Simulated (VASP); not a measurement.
# EuO (Fm-3m) in VASP: single point with LDA+U

Aim: the single point of EuO with LDA+U.

All numbers are computed with VASP 6.6.1; they aren't measurements. Logs are shortened: lines on timing, memory, paths and dates and some standing lists are left out, and cuts for length are marked.

## (1) The cell of the first run

It takes space group Fm-3m (No. 225, cubic). Conventional cell: a = 5.144 Å, b = 5.144 Å, c = 5.144 Å, α = 90.00°, β = 90.00°, γ = 90.00°. Eu (site symmetry m-3m) has 6 O at 2.57 Å within 3.4 Å. Within 3.4 Å of O (site symmetry m-3m) lie 6 Eu at 2.57 Å.

## (2) Single point, LDA+U

Contents of INCAR:

```
SYSTEM = EuO
PREC = Accurate
ENCUT = 600
EDIFF = 1E-6
ISMEAR = 0
SIGMA = 0.05
LREAL = .False.
LASPH = .True.
NELM = 200
ALGO = Normal
ISIF = 2
LWAVE = .False.
LCHARG = .True.
LMAXMIX = 6
LDAU = .True.
LDAUTYPE = 2
LDAUL = 3 -1
LDAUU = 7 0
LDAUJ = 0 0
LDAUPRINT = 1
GGA = CA
LELF = .True.
LVHAR = .True.
NBANDS = 18
GGA_COMPAT = .False.
```

Contents of KPOINTS:

```
regular mesh
0
Gamma
  6 6 6
  0 0 0
```

Contents of POSCAR:

```
EuO
1.0
    0.0000000000      2.5719519700      2.5719519700
    2.5719519700      0.0000000000      2.5719519700
    2.5719519700      2.5719519700      0.0000000000
Eu O
1 1
Direct
    0.5000000000      0.5000000000      0.5000000000
    0.0000000000      0.0000000000      0.0000000000
```

Potentials or basis: VASP PAW PBE potentials, release 64 (Eu, O).

Run with:

```bash
cat potpaw_PBE.64/Eu/POTCAR potpaw_PBE.64/O/POTCAR > POTCAR
mpirun -np 1 vasp_std > vasp.out
```

OUTCAR:

```text
SYSTEM = EuO
   PREC = Accurate
   ENCUT = 600
   EDIFF = 1E-6
   ISMEAR = 0
   LREAL = .False.
   LASPH = .True.
   NELM = 200
   ISIF = 2
   GGA = CA

 ion  position               nearest neighbor table
   1  0.500  0.500  0.500-   2 2.57   2 2.57   2 2.57   2 2.57   2 2.57   2 2.57
   2  0.000  0.000  0.000-   1 2.57   1 2.57   1 2.57   1 2.57   1 2.57   1 2.57

  LATTYP: Found a face centered cubic cell.
 ALAT       =     5.1439039400

  Lattice vectors:

 A1 = (   0.0000000000,   2.5719519700,   2.5719519700)
 A2 = (   2.5719519700,   0.0000000000,   2.5719519700)
 A3 = (   2.5719519700,   2.5719519700,   0.0000000000)

Analysis of symmetry for initial positions (statically):
=====================================================================
 Subroutine PRICEL returns:
 Original cell was already a primitive cell.

 Routine SETGRP: Setting up the symmetry group for a
 face centered cubic supercell.

 Subroutine GETGRP returns: Found 48 space group operations
 (whereof 48 operations were pure point group operations)
 out of a pool of 48 trial point group operations.

The static configuration has the point symmetry O_h .

Analysis of symmetry for dynamics (positions and initial velocities):
=====================================================================
 Subroutine PRICEL returns:
 Original cell was already a primitive cell.

 Routine SETGRP: Setting up the symmetry group for a
 face centered cubic supercell.

 Subroutine GETGRP returns: Found 48 space group operations
 (whereof 48 operations were pure point group operations)
 out of a pool of 48 trial point group operations.

The dynamic configuration has the point symmetry O_h .

 Subroutine INISYM returns: Found 48 space group operations
 (whereof 48 operations are pure point group operations),
 and found     1 'primitive' translations

----------------------------------------------------------------------------------------

                                     Primitive cell

  volume of cell :      34.0266

  direct lattice vectors                    reciprocal lattice vectors
     0.000000000  2.571951970  2.571951970    -0.194404875  0.194404875  0.194404875
     2.571951970  0.000000000  2.571951970     0.194404875 -0.194404875  0.194404875
     2.571951970  2.571951970  0.000000000     0.194404875  0.194404875 -0.194404875

  length of vectors
     3.637289358  3.637289358  3.637289358     0.336719120  0.336719120  0.336719120

  position of ions in fractional coordinates (direct lattice)
     0.500000000  0.500000000  0.500000000
     0.000000000  0.000000000  0.000000000

  ion indices of the primitive-cell ions
   primitive index   ion index
                 1           1
                 2           2

----------------------------------------------------------------------------------------

 KPOINTS: regular mesh

Automatic generation of k-mesh.
 Grid dimensions read from file:
 generate k-points for:    6    6    6

 Generating k-lattice:
[... 71 lines left out ...]
   IMIX   =      4    mixing-type and parameters
     AMIX     =   0.40;   BMIX     =  1.00
     AMIX_MAG =   1.60;   BMIX_MAG =  1.00
  volume/ion in A,a.u.               =      17.01       114.81
  Fermi-wavevector in a.u.,A,eV,Ry     =   1.436739  2.715043 28.085409  2.064219
  Thomas-Fermi vector in A             =   2.555894
   LORBIT       =      0    0 simple, 1 ext, 2 COOP (PROOUT), +10 PAW based schemes
 LDA+U is selected, type is set to LDAUTYPE =  2
   angular momentum for each species LDAUL =     3   -1
   U (eV)           for each species LDAUU =   7.0  0.0
   J (eV)           for each species LDAUJ =   0.0  0.0
   GGA     = CA    functional components
   LHFCALC =     F    Hartree Fock is set to
   AEXX    =    0.0000 exact exchange contribution
   IVDW    =     0    specifies the selected vdW correction
   LEPSILON=     F    determine dielectric tensor
   LRPA    =     F    only Hartree local field effects (RPA)
 non-spin polarized calculation
 Gauss-broadening in eV      SIGMA  =   0.05
  energy-cutoff  :      600.00
  volume of cell :       34.03
 maximum number of plane-waves:      1158
 NGX is ok and might be reduce to    30
   NGX = 15   NGY = 15   NGZ = 15

atom =   1  type =  1  l = 3

 onsite density matrix

spin component  1

  0.3869  0.0000 -0.4665  0.0000  0.0000 -0.0000  0.0000
  0.0000  0.0302  0.0000  0.0000  0.0000 -0.0000 -0.0000
 -0.4665  0.0000  0.6279 -0.0000  0.0000 -0.0000 -0.0000
  0.0000  0.0000 -0.0000  0.0256 -0.0000 -0.0000 -0.0000
  0.0000  0.0000  0.0000 -0.0000  0.6279  0.0000  0.4665
 -0.0000 -0.0000 -0.0000 -0.0000  0.0000  0.9892 -0.0000
  0.0000 -0.0000 -0.0000 -0.0000  0.4665 -0.0000  0.3869

spin component  2

  0.3869  0.0000 -0.4665  0.0000  0.0000 -0.0000  0.0000
  0.0000  0.0302  0.0000  0.0000  0.0000 -0.0000 -0.0000
 -0.4665  0.0000  0.6279 -0.0000  0.0000 -0.0000 -0.0000
  0.0000  0.0000 -0.0000  0.0256 -0.0000 -0.0000 -0.0000
  0.0000  0.0000  0.0000 -0.0000  0.6279  0.0000  0.4665
 -0.0000 -0.0000 -0.0000 -0.0000  0.0000  0.9892 -0.0000
  0.0000 -0.0000 -0.0000 -0.0000  0.4665 -0.0000  0.3869

 occupancies and eigenvectors

  o =  0.0256  v = -0.0006  0.0000 -0.0005 -0.0000 -0.6124 -0.0000  0.7906  0.0000  0.0000  0.0000  0.0000  0.0000  0.0000  0.0000      0.0000  0.0000  0.0000  0.0000  0.0000  0.0000  0.0000  0.0000  0.0000  0.0000  0.0000  0.0000  0.0000  0.0000
  o =  0.0256  v =  0.0000  0.0000  0.0000  0.0000  0.0000  0.0000  0.0000 -0.0006  0.0000 -0.0005 -0.0000 -0.6124 -0.0000  0.7906      0.0000  0.0000  0.0000  0.0000  0.0000  0.0000  0.0000  0.0000  0.0000  0.0000  0.0000  0.0000  0.0000  0.0000
  o =  0.0256  v =  0.7906 -0.0000  0.6124 -0.0000 -0.0005  0.0000  0.0006  0.0000  0.0000  0.0000  0.0000  0.0000  0.0000  0.0000      0.0000  0.0000  0.0000  0.0000  0.0000  0.0000  0.0000  0.0000  0.0000  0.0000  0.0000  0.0000  0.0000  0.0000
  o =  0.0256  v =  0.0000  0.0000  0.0000  0.0000  0.0000  0.0000  0.0000  0.7906 -0.0000  0.6124 -0.0000 -0.0005  0.0000  0.0006      0.0000  0.0000  0.0000  0.0000  0.0000  0.0000  0.0000  0.0000  0.0000  0.0000  0.0000  0.0000  0.0000  0.0000
  o =  0.0256  v = -0.0000  0.0000 -0.0000 -1.0000  0.0000 -0.0000 -0.0000  0.0000  0.0000  0.0000  0.0000  0.0000  0.0000  0.0000      0.0000  0.0000  0.0000  0.0000  0.0000  0.0000  0.0000  0.0000  0.0000  0.0000  0.0000  0.0000  0.0000  0.0000
  o =  0.0256  v =  0.0000  0.0000  0.0000  0.0000  0.0000  0.0000  0.0000 -0.0000  0.0000 -0.0000 -1.0000  0.0000 -0.0000 -0.0000      0.0000  0.0000  0.0000  0.0000  0.0000  0.0000  0.0000  0.0000  0.0000  0.0000  0.0000  0.0000  0.0000  0.0000
  o =  0.0302  v =  0.0000  0.0000  0.0000  0.0000  0.0000  0.0000  0.0000  0.0000  1.0000  0.0000  0.0000  0.0000 -0.0000 -0.0000      0.0000  0.0000  0.0000  0.0000  0.0000  0.0000  0.0000  0.0000  0.0000  0.0000  0.0000  0.0000  0.0000  0.0000
  o =  0.0302  v =  0.0000  1.0000  0.0000  0.0000  0.0000 -0.0000 -0.0000  0.0000  0.0000  0.0000  0.0000  0.0000  0.0000  0.0000      0.0000  0.0000  0.0000  0.0000  0.0000  0.0000  0.0000  0.0000  0.0000  0.0000  0.0000  0.0000  0.0000  0.0000
  o =  0.9892  v =  0.0000  0.0000  0.0000  0.0000  0.0000  0.0000  0.0000  0.0000  0.0000 -0.0000 -0.0000 -0.7906  0.0000 -0.6124      0.0000  0.0000  0.0000  0.0000  0.0000  0.0000  0.0000  0.0000  0.0000  0.0000  0.0000  0.0000  0.0000  0.0000
  o =  0.9892  v =  0.0000  0.0000 -0.0000 -0.0000 -0.7906  0.0000 -0.6124  0.0000  0.0000  0.0000  0.0000  0.0000  0.0000  0.0000      0.0000  0.0000  0.0000  0.0000  0.0000  0.0000  0.0000  0.0000  0.0000  0.0000  0.0000  0.0000  0.0000  0.0000
  o =  0.9892  v =  0.6124 -0.0000 -0.7906  0.0000  0.0000  0.0000  0.0000  0.0000  0.0000  0.0000  0.0000  0.0000  0.0000  0.0000      0.0000  0.0000  0.0000  0.0000  0.0000  0.0000  0.0000  0.0000  0.0000  0.0000  0.0000  0.0000  0.0000  0.0000
  o =  0.9892  v =  0.0000  0.0000  0.0000  0.0000  0.0000  0.0000  0.0000  0.6124 -0.0000 -0.7906  0.0000  0.0000  0.0000  0.0000      0.0000  0.0000  0.0000  0.0000  0.0000  0.0000  0.0000  0.0000  0.0000  0.0000  0.0000  0.0000  0.0000  0.0000
  o =  0.9892  v =  0.0000  0.0000  0.0000  0.0000  0.0000  0.0000  0.0000  0.0000  0.0000 -0.0000  0.0000 -0.0000 -1.0000 -0.0000      0.0000  0.0000  0.0000  0.0000  0.0000  0.0000  0.0000  0.0000  0.0000  0.0000  0.0000  0.0000  0.0000  0.0000
  o =  0.9892  v =  0.0000  0.0000 -0.0000  0.0000 -0.0000 -1.0000 -0.0000  0.0000  0.0000  0.0000  0.0000  0.0000  0.0000  0.0000      0.0000  0.0000  0.0000  0.0000  0.0000  0.0000  0.0000  0.0000  0.0000  0.0000  0.0000  0.0000  0.0000  0.0000

 number of electron      22.9999995 magnetization

 Free energy of the ion-electron system (eV)
  ---------------------------------------------------
  ext. energy  EPLUGINS =         0.00000000
  ---------------------------------------------------
  free energy    TOTEN  =       -13.88442538 eV

  energy without entropy =      -13.88299616  energy(sigma->0) =      -13.88371077

 E-fermi :   5.1051     XC(G=0): -11.5331

 val. band max:        5.0898445242   @ k =  -0.1667   0.1667   0.0000
 cond. band min:       5.2429418268   @ k =  -0.3333   0.3333   0.0000
 fundamental gap:      0.1530973026
 Fermi energy:         5.1050683414

 k-point     1 :       0.0000    0.0000    0.0000
  band No.  band energies     occupation
      1     -37.3824      2.00000
      2     -15.8141      2.00000
      3     -15.8141      2.00000
      4     -15.8141      2.00000
      5     -14.1330      2.00000
      6      -0.5270      2.00000
[... 313 lines left out ...]
      5     -13.6161      2.00000
      6      -1.0273      2.00000
[... 10 lines left out ...]
     17       7.8553      0.00000
     18       8.2738      0.00000

------------------------ aborting loop because EDIFF is reached ----------------------------------------

  FORCE on cell =-STRESS in cart. coord.  units (eV):
  Direction    XX          YY          ZZ          XY          YZ          ZX
  --------------------------------------------------------------------------------------
  -------------------------------------------------------------------------------------
  Total       -4.6732774     -4.6732774     -4.6732774     -0.0000000      0.0000000      0.0000000
  in kB     -220.0460555   -220.0460555   -220.0460555     -0.0000000      0.0000000      0.0000000
  external PRESSURE =    -220.0460555 kB  Pullay stress =       0.0000000 kB

 VOLUME and BASIS-vectors are now :
 -----------------------------------------------------------------------------
  energy-cutoff  :      600.00
  volume of cell :       34.03
      direct lattice vectors                 reciprocal lattice vectors
     0.000000000  2.571951970  2.571951970    -0.194404875  0.194404875  0.194404875
     2.571951970  0.000000000  2.571951970     0.194404875 -0.194404875  0.194404875
     2.571951970  2.571951970  0.000000000     0.194404875  0.194404875 -0.194404875

 POSITION                                       TOTAL-FORCE (eV/Angst)
 -----------------------------------------------------------------------------------
      2.57195      2.57195      2.57195        -0.000000     -0.000000     -0.000000
      0.00000      0.00000      0.00000         0.000000      0.000000      0.000000
 -----------------------------------------------------------------------------------
    total drift:                                0.000000     -0.000000      0.000000

  FREE ENERGIE OF THE ION-ELECTRON SYSTEM (eV)
  ---------------------------------------------------
  free  energy   TOTEN  =       -13.8844253779 eV

  energy  without entropy=      -13.8829961580  energy(sigma->0) =      -13.88371077
```

Wall time 2.3 min (1 thread of Intel Xeon 8259CL, shared host); peak memory 0.17 GiB.

What came out:

```
Free energy            : -13.8844 eV
Pressure               : -22.0 GPa
Band gap on the k mesh : zero (an odd number of electrons rules out a gap without spin polarisation)
```

Eigenvalues of the final occupation matrices:
| site | spin | trace | eigenvalues |
| --- | --- | --- | --- |
| site 1 f | 1 | 3.07 | 0.03 0.03 0.03 0.03 0.99 0.99 0.99 |
| site 1 f | 2 | 3.07 | 0.03 0.03 0.03 0.03 0.99 0.99 0.99 |

Caveat: the cell stands under tension; the PAW data sets were made with another functional, which shifts forces and pressure a little; spin-orbit coupling is left out, which moves the levels of the heavy elements; an odd number of electrons without spin polarisation forces a metal; a magnetic or distorted state may lie lower; the run has no spin polarisation; U without spin polarisation on a metal has little footing. Spin polarisation is off, so any magnetic state and its effect on volume and gap are missing.
